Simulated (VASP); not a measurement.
# CoO (F-43m) in VASP: notebook

Runs on CoO. Level: PBE. Tasks: single point.

Program: VASP 6.6.1. These are calculated values, not measurements. Logs are shortened: lines on timing, memory, paths and dates and some standing lists are left out, and cuts for length are marked.

### 1 The cell of the first run

The structure is cubic, space group F-43m (No. 216). Conventional cell: a = 4.687 Å, b = 4.687 Å, c = 4.687 Å, α = 90.00°, β = 90.00°, γ = 90.00°. Within 2.7 Å of Co (site symmetry -43m) lie 4 O at 2.03 Å. Within 2.7 Å of O (site symmetry -43m) lie 4 Co at 2.03 Å.

### 2 Single point, PBE, collinear spin, ferromagnetic start

Contents of INCAR:

```
SYSTEM = CoO
PREC = Accurate
ENCUT = 1340
EDIFF = 1E-6
ISMEAR = 0
SIGMA = 0.024
LREAL = .False.
LASPH = .True.
NELM = 200
ALGO = Normal
ISIF = 2
LWAVE = .False.
LCHARG = .False.
ISPIN = 2
MAGMOM = 2 0
LORBIT = 11
LMAXMIX = 4
GGA = PE
NBANDS = 22
GGA_COMPAT = .False.
```

Contents of KPOINTS:

```
Automatic mesh
0
Gamma
  10 10 10
  0 0 0
```

Contents of POSCAR:

```
CoO
1.0
    0.0000000000      2.3436418400      2.3436418400
    2.3436418400      0.0000000000      2.3436418400
    2.3436418400      2.3436418400      0.0000000000
Co O
1 1
Direct
    0.0000000000      0.0000000000      0.0000000000
    0.2500000000      0.2500000000      0.2500000000
```

Potentials or basis: VASP PAW PBE potentials, release 64 (Co_sv, O_h).

The run is started by

```sh
cat potpaw_PBE.64/Co_sv/POTCAR potpaw_PBE.64/O_h/POTCAR > POTCAR
mpirun -np 1 vasp_std > vasp.out
```

OUTCAR:

```text
SYSTEM = CoO
   PREC = Accurate
   ENCUT = 1340
   EDIFF = 1E-6
   ISMEAR = 0
   LREAL = .False.
   LASPH = .True.
   NELM = 200
   ISIF = 2
   ISPIN = 2
   LORBIT = 11
   GGA = PE

 ion  position               nearest neighbor table
   1  0.000  0.000  0.000-   2 2.03   2 2.03   2 2.03   2 2.03
   2  0.250  0.250  0.250-   1 2.03   1 2.03   1 2.03   1 2.03

  LATTYP: Found a face centered cubic cell.
 ALAT       =     4.6872836800

  Lattice vectors:

 A1 = (   0.0000000000,   2.3436418400,   2.3436418400)
 A2 = (   2.3436418400,   0.0000000000,   2.3436418400)
 A3 = (   2.3436418400,   2.3436418400,   0.0000000000)

Analysis of symmetry for initial positions (statically):
=====================================================================
 Subroutine PRICEL returns:
 Original cell was already a primitive cell.

 Routine SETGRP: Setting up the symmetry group for a
 face centered cubic supercell.

 Subroutine GETGRP returns: Found 24 space group operations
 (whereof 24 operations were pure point group operations)
 out of a pool of 48 trial point group operations.

The static configuration has the point symmetry T_d .

Analysis of symmetry for dynamics (positions and initial velocities):
=====================================================================
 Subroutine PRICEL returns:
 Original cell was already a primitive cell.

 Routine SETGRP: Setting up the symmetry group for a
 face centered cubic supercell.

 Subroutine GETGRP returns: Found 24 space group operations
 (whereof 24 operations were pure point group operations)
 out of a pool of 48 trial point group operations.

The dynamic configuration has the point symmetry T_d .

Analysis of structural, dynamic, and magnetic symmetry:
=====================================================================
 Subroutine PRICEL returns:
 Original cell was already a primitive cell.

 Routine SETGRP: Setting up the symmetry group for a
 face centered cubic supercell.

 Subroutine GETGRP returns: Found 24 space group operations
 (whereof 24 operations were pure point group operations)
 out of a pool of 48 trial point group operations.

The overall configuration has the point symmetry T_d .

 Subroutine INISYM returns: Found 24 space group operations
 (whereof 24 operations are pure point group operations),
 and found     1 'primitive' translations

----------------------------------------------------------------------------------------

                                     Primitive cell

  volume of cell :      25.7456

  direct lattice vectors                    reciprocal lattice vectors
     0.000000000  2.343641840  2.343641840    -0.213343179  0.213343179  0.213343179
     2.343641840  0.000000000  2.343641840     0.213343179 -0.213343179  0.213343179
     2.343641840  2.343641840  0.000000000     0.213343179  0.213343179 -0.213343179

  length of vectors
     3.314410075  3.314410075  3.314410075     0.369521225  0.369521225  0.369521225

  position of ions in fractional coordinates (direct lattice)
     0.000000000  0.000000000  0.000000000
     0.250000000  0.250000000  0.250000000

  ion indices of the primitive-cell ions
   primitive index   ion index
                 1           1
                 2           2

----------------------------------------------------------------------------------------

 KPOINTS: Automatic mesh

Automatic generation of k-mesh.
 Grid dimensions read from file:
 generate k-points for:   10   10   10

 Generating k-lattice:

  Cartesian coordinates                     Fractional coordinates (reciprocal lattice)
    -0.021334318  0.021334318  0.021334318     0.100000000  0.000000000  0.000000000
     0.021334318 -0.021334318  0.021334318     0.000000000  0.100000000  0.000000000
     0.021334318  0.021334318 -0.021334318     0.000000000  0.000000000  0.100000000

  Length of vectors
     0.036952123  0.036952123  0.036952123

  Shift w.r.t. Gamma in fractional coordinates (k-lattice)
     0.000000000  0.000000000  0.000000000

 Subroutine IBZKPT returns following result:
 ===========================================

 Found     47 irreducible k-points:

 Following reciprocal coordinates:
            Coordinates               Weight
  0.000000  0.000000  0.000000      1.000000
  0.100000  0.000000  0.000000      8.000000
  0.200000  0.000000  0.000000      8.000000
  0.300000  0.000000  0.000000      8.000000
  0.400000  0.000000  0.000000      8.000000
  0.500000  0.000000  0.000000      4.000000
[... 16 lines left out ...]
  0.300000  0.300000  0.000000      6.000000
  0.400000  0.300000  0.000000     24.000000
 [... further k-points ...]
   k-points           NKPTS =     47   k-points in BZ     NKDIM =     47   number of bands    NBANDS=     22
   number of dos      NEDOS =    301   number of ions     NIONS =      2
   total plane-waves  NPLWV =  64000
   dimension x,y,z NGX =    40 NGY =   40 NGZ =   40
   dimension x,y,z NGXF=    80 NGYF=   80 NGZF=   80
   ions per type =               1   1
   NGX,Y,Z   is equivalent  to a cutoff of  20.06, 20.06, 20.06 a.u.
   NGXF,Y,Z  is equivalent  to a cutoff of  40.13, 40.13, 40.13 a.u.
 SYSTEM =  CoO
   PREC   = accura    normal or accurate (medium, high low for compatibility)
   ISTART =      0    job   : 0-new  1-cont  2-samecut
   ICHARG =      2    charge: 1-file 2-atom 10-const
   ISPIN  =      2    spin polarized calculation?
   LNONCOLLINEAR =      F non collinear calculations
   LSORBIT =      F    spin-orbit coupling
   LASPH  =      T    aspherical Exc in radial PAW
   ENCUT  = 1340.0 eV  98.49 Ry    9.92 a.u.   9.89  9.89  9.89*2*pi/ulx,y,z
   NELM   =    200;   NELMIN=  2; NELMDL= -5     # of ELM steps
   EDIFF  = 0.1E-05   stopping-criterion for ELM
   LREAL  =      F    real-space projection
   EDIFFG = 0.1E-04   stopping-criterion for IOM
   NSW    =      0    number of steps for IOM
   IBRION =     -1    ionic relax: 0-MD 1-quasi-New 2-CG
   NFREE  =      0    steps in history (QN), initial steepest desc. (CG)
   ISIF   =      2    stress and relaxation
   ISYM   =      2    0-nonsym 1-usesym 2-fastsym
   POTIM  = 0.5000    time-step for ionic-motion
   TEBEG  =    0.0;   TEEND  =   0.0 temperature during run
   PSTRESS=    0.0 pullay stress
   NELECT =      23.0000    total number of electrons
   NUPDOWN=      -1.0000    fix difference up-down
   EMIN   =  10.00;   EMAX   =-10.00  energy-range for DOS
   EFERMI =   0.00;   METHOD = LEGACY
   ISMEAR =     0;   SIGMA  =   0.02  broadening in eV -4-tet -1-fermi 0-gaus
   EFERMI_NEDOS =   21; number of points for ismear=-14 and -15
   IALGO  =     38    algorithm
   IMIX   =      4    mixing-type and parameters
     AMIX     =   0.40;   BMIX     =  1.00
     AMIX_MAG =   1.60;   BMIX_MAG =  1.00
  volume/ion in A,a.u.               =      12.87        86.87
  Fermi-wavevector in a.u.,A,eV,Ry     =   1.576702  2.979534 33.823923  2.485988
  Thomas-Fermi vector in A             =   2.677495
   LORBIT       =     11    0 simple, 1 ext, 2 COOP (PROOUT), +10 PAW based schemes
   GGA     = PE    functional components
   LHFCALC =     F    Hartree Fock is set to
   AEXX    =    0.0000 exact exchange contribution
   IVDW    =     0    specifies the selected vdW correction
   LEPSILON=     F    determine dielectric tensor
   LRPA    =     F    only Hartree local field effects (RPA)
 spin polarized calculation
 Gauss-broadening in eV      SIGMA  =   0.02
  energy-cutoff  :     1340.00
  volume of cell :       25.75
 maximum number of plane-waves:      2884
   NGX = 19   NGY = 19   NGZ = 19

 number of electron      22.9999997 magnetization       2.9864429

 Free energy of the ion-electron system (eV)
  ---------------------------------------------------
  ext. energy  EPLUGINS =         0.00000000
  ---------------------------------------------------
  free energy    TOTEN  =       -13.34002496 eV

  energy without entropy =      -13.33980818  energy(sigma->0) =      -13.33991657

 E-fermi :   5.6881     XC(G=0): -10.7847

 val. band max:        5.6880526666   @ k =  -0.3000   0.5000   0.2000
 cond. band min:       5.7165603527   @ k =  -0.4000   0.5000   0.1000
 fundamental gap:      0.0285076862
 Fermi energy:         5.6880893729

 spin component 1

 k-point     1 :       0.0000    0.0000    0.0000
  band No.  band energies     occupation
      1     -90.8550      1.00000
      2     -54.1159      1.00000
      3     -54.1159      1.00000
      4     -54.1159      1.00000
      5     -13.4101      1.00000
      6       0.2418      1.00000
[... 14 lines left out ...]
     21      25.0672      0.00000
     22      27.1490      0.00000

 k-point     2 :       0.1000    0.0000    0.0000
  band No.  band energies     occupation
      1     -90.8550      1.00000
      2     -54.1170      1.00000
      3     -54.1161      1.00000
      4     -54.1161      1.00000
      5     -13.3646      1.00000
      6       0.1190      1.00000
[... 542 lines left out ...]
 k-point    24 :       0.4000    0.3000    0.0000
  band No.  band energies     occupation
      1     -90.8542      1.00000
      2     -54.1250      1.00000
      3     -54.1197      1.00000
      4     -54.1194      1.00000
      5     -12.8982      1.00000
      6      -0.4761      1.00000
[... 14 lines left out ...]
     21      30.7079      0.00000
     22      32.3923      0.00000

 [... further k-points ...]

 spin component 2

 k-point     1 :       0.0000    0.0000    0.0000
  band No.  band energies     occupation
      1     -87.8264      1.00000
      2     -51.1591      1.00000
      3     -51.1590      1.00000
      4     -51.1589      1.00000
      5     -12.8461      1.00000
      6       1.5810      1.00000
[... 14 lines left out ...]
     21      25.4219      0.00000
     22      27.5576      0.00000

 k-point     2 :       0.1000    0.0000    0.0000
  band No.  band energies     occupation
      1     -87.8263      1.00000
      2     -51.1603      1.00000
      3     -51.1593      1.00000
      4     -51.1592      1.00000
      5     -12.7982      1.00000
      6       1.3516      1.00000
[... 542 lines left out ...]
 k-point    24 :       0.4000    0.3000    0.0000
  band No.  band energies     occupation
      1     -87.8255      1.00000
      2     -51.1699      1.00000
      3     -51.1636      1.00000
      4     -51.1632      1.00000
      5     -12.3029      1.00000
      6       0.2492      1.00000
[... 14 lines left out ...]
     21      31.2249      0.00000
     22      32.9019      0.00000

 [... further k-points ...]
[... 5 lines left out ...]
  --------------------------------------------------------------------------------------
  -------------------------------------------------------------------------------------
  Total       -2.0041492     -2.0041492     -2.0041492      0.0000000      0.0000000      0.0000000
  in kB     -124.7202337   -124.7202337   -124.7202337      0.0000000      0.0000000      0.0000000
  external PRESSURE =    -124.7202337 kB  Pullay stress =       0.0000000 kB

 VOLUME and BASIS-vectors are now :
 -----------------------------------------------------------------------------
  energy-cutoff  :     1340.00
  volume of cell :       25.75
      direct lattice vectors                 reciprocal lattice vectors
     0.000000000  2.343641840  2.343641840    -0.213343179  0.213343179  0.213343179
     2.343641840  0.000000000  2.343641840     0.213343179 -0.213343179  0.213343179
     2.343641840  2.343641840  0.000000000     0.213343179  0.213343179 -0.213343179

 POSITION                                       TOTAL-FORCE (eV/Angst)
 -----------------------------------------------------------------------------------
      0.00000      0.00000      0.00000         0.000000      0.000000      0.000000
      1.17182      1.17182      1.17182        -0.000000     -0.000000     -0.000000
 -----------------------------------------------------------------------------------
    total drift:                               -0.000000     -0.000000     -0.000000

  FREE ENERGIE OF THE ION-ELECTRON SYSTEM (eV)
  ---------------------------------------------------
  free  energy   TOTEN  =       -13.3400249601 eV

  energy  without entropy=      -13.3398081759  energy(sigma->0) =      -13.33991657

 total charge

# of ion       s       p       d       tot
------------------------------------------
    1        2.151   6.067   6.657  14.874
    2        1.036   2.285   0.000   3.321
--------------------------------------------------
tot          3.187   8.351   6.657  18.196

 magnetization (x)

# of ion       s       p       d       tot
------------------------------------------
    1        0.013   0.019   2.455   2.488
    2        0.020   0.226   0.000   0.245
--------------------------------------------------
tot          0.033   0.245   2.455   2.734
```

Run time: 2.8 min. Hardware: 1 thread of Intel Xeon Platinum 8375C at 2.90GHz (Ice Lake), shared host; peak memory 0.38 GiB.

Results:

* Free energy: -13.3400 eV
* Pressure: -12.5 GPa
* Band gap on the k mesh: zero (filled and empty bands overlap)
* Net moment: 2.99 μB per cell
* Site moments: Co +2.49; O +0.24 μB
* Valence electrons inside the program's atomic spheres: Co 14.87; O 3.32

Levels at points of the mesh, in eV from the Fermi level:
Spin up:
| k point | band 9 | band 10 | band 11 | band 12 | band 13 | band 14 | band 15 | band 16 | band 17 | band 18 |
| --- | --- | --- | --- | --- | --- | --- | --- | --- | --- | --- |
| (0.00, 0.00, 0.00) | -2.10 | -2.10 | -0.01 | 0.04 | 0.04 | 0.04 | 13.31 | 13.31 | 13.31 | 19.06 |
| (0.50, 0.00, 0.00) | -2.54 | -2.10 | -2.10 | -0.66 | -0.66 | 5.20 | 6.55 | 12.82 | 12.82 | 16.35 |
| (0.50, 0.50, 0.00) | -3.02 | -1.85 | -1.81 | -1.81 | -1.51 | 4.89 | 8.86 | 10.62 | 13.22 | 13.22 |
Spin down:
```
           k point  band 8  band 9  band 10  band 11  band 12  band 13
(0.00, 0.00, 0.00)   -4.11   -0.35    -0.35     0.56     2.54     2.54
(0.50, 0.00, 0.00)   -3.95   -0.14    -0.14     0.51     1.78     1.78
(0.50, 0.50, 0.00)   -3.76   -0.30    -0.05     0.09     1.13     1.13
```

Caveat: the cell stands under tension; a cell with one magnetic atom can't hold antiferromagnetic order, which such compounds often take; semilocal functionals often make such compounds metallic where correlation or magnetic order opens a gap, which also shifts bond lengths.

(Continued in part 2 of 2.)

The gap in the log of VASP goes by the Fermi energy; the results here count the filled bands.